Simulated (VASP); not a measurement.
# ZnCdO2 (P3m1) in VASP: single point with LDA

Aim: the single point of ZnCdO2 with LDA.

All numbers are computed with VASP 6.6.1; they aren't measurements. Logs are shortened: lines on timing, memory, paths and dates and some standing lists are left out, and cuts for length are marked.

### Step 1. The cell of the first run

The structure is trigonal, space group P3m1 (No. 156). Conventional cell: a = 3.322 Å, b = 3.322 Å, c = 11.113 Å, α = 90.00°, β = 90.00°, γ = 120.00°. Within 2.8 Å of Cd (site symmetry 3m) lie 4 O at 2.13 to 2.14 Å. Cd (site symmetry 3m) has 4 O at 2.13 to 2.16 Å within 2.8 Å. Within 2.6 Å of Zn (site symmetry 3m) lie 4 O at 1.93 to 2.00 Å. Zn (site symmetry 3m) has 4 O at 1.91 to 2.00 Å within 2.5 Å. Within 2.8 Å of O (site symmetry 3m) lie 4 Cd at 2.13 to 2.14 Å. O (site symmetry 3m) has 4 Zn at 1.93 to 2.00 Å within 2.6 Å. Within 2.6 Å of O (site symmetry 3m) lie 3 Zn at 2.00 Å and 1 Cd at 2.16 Å. Within 2.5 Å of O (site symmetry 3m) lie 1 Zn at 1.91 Å and 3 Cd at 2.13 Å.

### Step 2. Single point, LDA

POSCAR reads:

```
ZnCdO2
1.0
    3.3221418878      0.0000000000      0.0000000000
   -1.6610709439      2.8770592698      0.0000000000
    0.0000000000      0.0000000000     11.1134566108
Cd Zn O
2 2 4
Direct
    0.3333333333      0.6666666667     -0.0065905740
    0.6666666667      0.3333333333      0.2690465389
    0.3333333333      0.6666666667      0.5145011069
    0.6666666667      0.3333333333      0.7388471655
    0.3333333333      0.6666666667      0.1855563166
    0.3333333333      0.6666666667      0.6881448226
    0.6666666667      0.3333333333      0.4637676341
    0.6666666667      0.3333333333      0.9107269893
```

INCAR.step1 reads:

```
SYSTEM = ZnCdO2
  PREC = Accurate
  ENCUT = 520
  EDIFF = 1E-6
  ISMEAR = 0
  SIGMA = 0.1
  LREAL = .False.
  LASPH = .True.
  NELM = 120
  ALGO = Normal
  ISIF = 2
  LWAVE = .False.
  LCHARG = .True.
  NBANDS = 46
  GGA_COMPAT = .False.
  NEDOS = 2001
  LORBIT = 11
```

KPOINTS.step1 reads:

```
regular mesh
0
Gamma
  12 12 4
  0 0 0
```

INCAR.step2 reads:

```
SYSTEM = ZnCdO2
  PREC = Accurate
  ENCUT = 520
  EDIFF = 1E-6
  ISMEAR = -5
  SIGMA = 0.1
  LREAL = .False.
  LASPH = .True.
  NELM = 120
  ALGO = Normal
  ISIF = 2
  LWAVE = .False.
  LCHARG = .False.
  LORBIT = 10
  NEDOS = 1001
  ICHARG = 11
  GGA_COMPAT = .False.
```

KPOINTS.step2 reads:

```
regular mesh
0
Gamma
  18 18 6
  0 0 0
```

Potentials or basis: VASP PAW LDA potentials, release 64 (Cd, Zn, O).

Command:

```bash
$ cat potpaw_LDA.64/Cd/POTCAR potpaw_LDA.64/Zn/POTCAR potpaw_LDA.64/O/POTCAR > POTCAR
$ cp INCAR.step1 INCAR
$ cp KPOINTS.step1 KPOINTS
$ mpirun -np 1 vasp_std > vasp.out
$ cp INCAR.step2 INCAR
$ cp KPOINTS.step2 KPOINTS
$ mpirun -np 1 vasp_std > vasp.out
```

OUTCAR:

```text
SYSTEM = ZnCdO2
   PREC = Accurate
   ENCUT = 520
   EDIFF = 1E-6
   ISMEAR = -5
   LREAL = .False.
   LASPH = .True.
   NELM = 120
   ISIF = 2
   LORBIT = 10
   ICHARG = 11

 ion  position               nearest neighbor table
   1  0.333  0.667  0.993-   8 2.13   8 2.13   8 2.13   5 2.14   2 3.61   2 3.61   2 3.61
   2  0.667  0.333  0.269-   5 2.13   5 2.13   5 2.13   7 2.16   3 3.33   3 3.33   3 3.33   1 3.61
                             1 3.61   1 3.61
   3  0.333  0.667  0.515-   6 1.93   7 2.00   7 2.00   7 2.00   2 3.33   2 3.33   2 3.33
   4  0.667  0.333  0.739-   8 1.91   6 2.00   6 2.00   6 2.00
   5  0.333  0.667  0.186-   2 2.13   2 2.13   2 2.13   1 2.14
   6  0.333  0.667  0.688-   3 1.93   4 2.00   4 2.00   4 2.00
   7  0.667  0.333  0.464-   3 2.00   3 2.00   3 2.00   2 2.16
   8  0.667  0.333  0.911-   4 1.91   1 2.13   1 2.13   1 2.13

  LATTYP: Found a hexagonal cell.
 ALAT       =     3.3221418878
 C/A-ratio  =     3.3452685003

  Lattice vectors:

 A1 = (   3.3221418878,   0.0000000000,   0.0000000000)
 A2 = (  -1.6610709439,   2.8770592698,   0.0000000000)
 A3 = (   0.0000000000,   0.0000000000,  11.1134566108)

Analysis of symmetry for initial positions (statically):
=====================================================================
 Subroutine PRICEL returns:
 Original cell was already a primitive cell.

 Routine SETGRP: Setting up the symmetry group for a
 hexagonal supercell.

 Subroutine GETGRP returns: Found  6 space group operations
 (whereof  6 operations were pure point group operations)
 out of a pool of 24 trial point group operations.

The static configuration has the point symmetry C_3v.

Analysis of symmetry for dynamics (positions and initial velocities):
=====================================================================
 Subroutine PRICEL returns:
 Original cell was already a primitive cell.

 Routine SETGRP: Setting up the symmetry group for a
 hexagonal supercell.

 Subroutine GETGRP returns: Found  6 space group operations
 (whereof  6 operations were pure point group operations)
 out of a pool of 24 trial point group operations.

The dynamic configuration has the point symmetry C_3v.

 Subroutine INISYM returns: Found  6 space group operations
 (whereof  6 operations are pure point group operations),
 and found     1 'primitive' translations

----------------------------------------------------------------------------------------

                                     Primitive cell

  volume of cell :     106.2224

  direct lattice vectors                    reciprocal lattice vectors
     3.322141888  0.000000000  0.000000000     0.301010623  0.173788564  0.000000000
    -1.661070944  2.877059270  0.000000000     0.000000000  0.347577129  0.000000000
     0.000000000  0.000000000 11.113456611     0.000000000  0.000000000  0.089981005

  length of vectors
     3.322141888  3.322141888 11.113456611     0.347577129  0.347577129  0.089981005

  position of ions in fractional coordinates (direct lattice)
     0.333333333  0.666666667  0.993409426
     0.666666667  0.333333333  0.269046539
     0.333333333  0.666666667  0.514501107
     0.666666667  0.333333333  0.738847165
     0.333333333  0.666666667  0.185556317
     0.333333333  0.666666667  0.688144823
     0.666666667  0.333333333  0.463767634
     0.666666667  0.333333333  0.910726989

  ion indices of the primitive-cell ions
   primitive index   ion index
                 1           1
                 2           2
                 3           3
                 4           4
                 5           5
                 6           6
                 7           7
                 8           8

----------------------------------------------------------------------------------------

 KPOINTS: regular mesh

Automatic generation of k-mesh.
 Grid dimensions read from file:
 generate k-points for:   18   18    6

 Generating k-lattice:

  Cartesian coordinates                     Fractional coordinates (reciprocal lattice)
     0.016722812  0.009654920  0.000000000     0.055555556  0.000000000  0.000000000
     0.000000000  0.019309840  0.000000000     0.000000000  0.055555556  0.000000000
     0.000000000  0.000000000  0.014996834     0.000000000  0.000000000  0.166666667

  Length of vectors
     0.019309840  0.019309840  0.014996834

  Shift w.r.t. Gamma in fractional coordinates (k-lattice)
     0.000000000  0.000000000  0.000000000

 TETIRR: Found   2825 inequivalent tetrahedra from    11664

 Subroutine IBZKPT returns following result:
 ===========================================

 Found    202 irreducible k-points:

 Following reciprocal coordinates:
            Coordinates               Weight
  0.000000  0.000000  0.000000      1.000000
  0.055556 -0.000000  0.000000      6.000000
  0.111111 -0.000000  0.000000      6.000000
  0.166667 -0.000000  0.000000      6.000000
  0.222222 -0.000000  0.000000      6.000000
  0.277778 -0.000000  0.000000      6.000000
[... 16 lines left out ...]
  0.333333  0.111111  0.000000     12.000000
  0.388889  0.111111  0.000000     12.000000
 [... further k-points ...]
   k-points           NKPTS =    202   k-points in BZ     NKDIM =    202   number of bands    NBANDS=     43
   number of dos      NEDOS =   1001   number of ions     NIONS =      8
   total plane-waves  NPLWV =  65856
   dimension x,y,z NGX =    28 NGY =   28 NGZ =   84
   dimension x,y,z NGXF=    56 NGYF=   56 NGZF=  168
   ions per type =               2   2   4
   NGX,Y,Z   is equivalent  to a cutoff of  14.01, 14.01, 12.57 a.u.
   NGXF,Y,Z  is equivalent  to a cutoff of  28.02, 28.02, 25.13 a.u.
 SYSTEM =  ZnCdO2
   PREC   = accura    normal or accurate (medium, high low for compatibility)
   ISTART =      0    job   : 0-new  1-cont  2-samecut
   ICHARG =     11    charge: 1-file 2-atom 10-const
   ISPIN  =      1    spin polarized calculation?
   LNONCOLLINEAR =      F non collinear calculations
   LSORBIT =      F    spin-orbit coupling
   LASPH  =      T    aspherical Exc in radial PAW
   ENCUT  =  520.0 eV  38.22 Ry    6.18 a.u.   6.18  6.18 20.66*2*pi/ulx,y,z
   NELM   =    120;   NELMIN=  2; NELMDL=  0     # of ELM steps
   EDIFF  = 0.1E-05   stopping-criterion for ELM
   LREAL  =      F    real-space projection
   EDIFFG = 0.1E-04   stopping-criterion for IOM
   NSW    =      0    number of steps for IOM
   IBRION =     -1    ionic relax: 0-MD 1-quasi-New 2-CG
   NFREE  =      0    steps in history (QN), initial steepest desc. (CG)
   ISIF   =      2    stress and relaxation
   ISYM   =      2    0-nonsym 1-usesym 2-fastsym
   POTIM  = 0.5000    time-step for ionic-motion
   TEBEG  =    0.0;   TEEND  =   0.0 temperature during run
   PSTRESS=    0.0 pullay stress
   NELECT =      72.0000    total number of electrons
   NUPDOWN=      -1.0000    fix difference up-down
   EMIN   =  10.00;   EMAX   =-10.00  energy-range for DOS
   EFERMI =   0.00;   METHOD = LEGACY
   ISMEAR =    -5;   SIGMA  =   0.10  broadening in eV -4-tet -1-fermi 0-gaus
   EFERMI_NEDOS =   21; number of points for ismear=-14 and -15
   IALGO  =     38    algorithm
   IMIX   =      4    mixing-type and parameters
     AMIX     =   0.40;   BMIX     =  1.00
     AMIX_MAG =   1.60;   BMIX_MAG =  1.00
  volume/ion in A,a.u.               =      13.28        89.60
  Fermi-wavevector in a.u.,A,eV,Ry     =   1.438071  2.717560 28.137498  2.068048
  Thomas-Fermi vector in A             =   2.557078
   LORBIT       =     10    0 simple, 1 ext, 2 COOP (PROOUT), +10 PAW based schemes
   GGA     = CA    functional components
   LHFCALC =     F    Hartree Fock is set to
   AEXX    =    0.0000 exact exchange contribution
   IVDW    =     0    specifies the selected vdW correction
   LEPSILON=     F    determine dielectric tensor
   LRPA    =     F    only Hartree local field effects (RPA)
 non-spin polarized calculation
 Fermi weights with tetrahedron method with Bloechl corrections
  energy-cutoff  :      520.00
  volume of cell :      106.22
 maximum number of plane-waves:      2898
 NGX is ok and might be reduce to    28

 number of electron      72.0000006 magnetization

 Free energy of the ion-electron system (eV)
  ---------------------------------------------------
  ext. energy  EPLUGINS =         0.00000000
  ---------------------------------------------------
  free energy    TOTEN  =       -39.13600402 eV

  energy without entropy =      -39.13600402  energy(sigma->0) =      -39.13600402

 E-fermi :   1.0896     XC(G=0): -11.3711

 val. band max:        1.0896158631   @ k =   0.0000   0.0000   0.0000
 cond. band min:       1.0896257655   @ k =   0.0000   0.0000   0.0000
 fundamental gap:      0.0000099024
 Fermi energy:         1.0896472166

 k-point     1 :       0.0000    0.0000    0.0000
  band No.  band energies     occupation
      1     -16.7921      2.00000
      2     -16.3234      2.00000
      3     -16.2317      2.00000
      4     -15.8515      2.00000
      5      -6.6588      2.00000
      6      -6.4702      2.00000
[... 35 lines left out ...]
     42       9.9444      0.00000
     43      10.7728      0.00000

 k-point     2 :       0.0556   -0.0000    0.0000
  band No.  band energies     occupation
      1     -16.7773      2.00000
      2     -16.3124      2.00000
      3     -16.2223      2.00000
      4     -15.8453      2.00000
      5      -6.6436      2.00000
      6      -6.4705      2.00000
[... 35 lines left out ...]
     42       9.9894      0.00000
     43      10.7570      0.00000

 k-point     3 :       0.1111   -0.0000    0.0000
  band No.  band energies     occupation
      1     -16.7340      2.00000
      2     -16.2806      2.00000
      3     -16.1954      2.00000
      4     -15.8275      2.00000
      5      -6.6076      2.00000
      6      -6.4612      2.00000
[... 35 lines left out ...]
     42      10.1010      0.00000
     43      10.6840      0.00000

 k-point     4 :       0.1667   -0.0000    0.0000
  band No.  band energies     occupation
      1     -16.6665      2.00000
      2     -16.2315      2.00000
      3     -16.1545      2.00000
      4     -15.8007      2.00000
      5      -6.5817      2.00000
      6      -6.4106      2.00000
[... 863 lines left out ...]
     42       8.9139      0.00000
     43       9.4320      0.00000

 k-point    23 :       0.3333    0.1111    0.0000
  band No.  band energies     occupation
      1     -16.3011      2.00000
      2     -15.9769      2.00000
      3     -15.9543      2.00000
      4     -15.6837      2.00000
      5      -6.5138      2.00000
      6      -6.2201      2.00000
[... 35 lines left out ...]
     42       8.8047      0.00000
     43       9.1136      0.00000

 k-point    24 :       0.3889    0.1111    0.0000
  band No.  band energies     occupation
      1     -16.2524      2.00000
      2     -15.9448      2.00000
      3     -15.9302      2.00000
      4     -15.6729      2.00000
      5      -6.5131      2.00000
      6      -6.2317      2.00000
[... 35 lines left out ...]
     42       8.6971      0.00000
     43       8.9219      0.00000

 [... further k-points ...]

------------------------ aborting loop because EDIFF is reached ----------------------------------------

  FORCE on cell =-STRESS in cart. coord.  units (eV):
  Direction    XX          YY          ZZ          XY          YZ          ZX
  --------------------------------------------------------------------------------------
  -------------------------------------------------------------------------------------
  Total        1.0675650      1.0675650      1.2086759      0.0000000      0.0000000      0.0000000
  in kB       16.1023316     16.1023316     18.2307407      0.0000000      0.0000000      0.0000000
  external PRESSURE =      16.8118013 kB  Pullay stress =       0.0000000 kB

 VOLUME and BASIS-vectors are now :
 -----------------------------------------------------------------------------
  energy-cutoff  :      520.00
  volume of cell :      106.22
      direct lattice vectors                 reciprocal lattice vectors
     3.322141888  0.000000000  0.000000000     0.301010623  0.173788564  0.000000000
    -1.661070944  2.877059270  0.000000000     0.000000000  0.347577129  0.000000000
     0.000000000  0.000000000 11.113456611     0.000000000  0.000000000  0.089981005

 POSITION                                       TOTAL-FORCE (eV/Angst)
 -----------------------------------------------------------------------------------
     -0.00000      1.91804     11.04021         0.000000      0.000000      0.047925
      1.66107      0.95902      2.99004         0.000000      0.000000      0.053851
     -0.00000      1.91804      5.71789        -0.000000     -0.000000     -0.022451
      1.66107      0.95902      8.21115         0.000000      0.000000     -0.022073
     -0.00000      1.91804      2.06217        -0.000000      0.000000     -0.047298
     -0.00000      1.91804      7.64767         0.000000     -0.000000      0.021824
      1.66107      0.95902      5.15406        -0.000000      0.000000      0.052548
      1.66107      0.95902     10.12132         0.000000     -0.000000     -0.084327
 -----------------------------------------------------------------------------------
    total drift:                               -0.000008      0.000005     -0.001636

  FREE ENERGIE OF THE ION-ELECTRON SYSTEM (eV)
  ---------------------------------------------------
  free  energy   TOTEN  =       -39.1360040211 eV

  energy  without entropy=      -39.1360040211  energy(sigma->0) =      -39.13600402

 total charge

# of ion       s       p       d       tot
------------------------------------------
    1        0.393   0.364   9.636  10.393
    2        0.398   0.363   9.632  10.393
    3        0.471   0.497   9.897  10.864
    4        0.465   0.495   9.899  10.858
    5        1.551   3.396   0.000   4.946
    6        1.538   3.428   0.000   4.967
    7        1.543   3.398   0.000   4.941
    8        1.546   3.429   0.000   4.975
--------------------------------------------------
tot          7.904  15.370  39.064  62.337
```

Run time: 23 min. Hardware: 1 thread of Oxide Virtual Turin-like, shared host; peak memory 0.74 GiB.

Results:

```
Valence electrons inside the program's atomic spheres : Cd 10.39; Zn 10.86; O 4.95, 4.97, 4.94 (each value once)
```
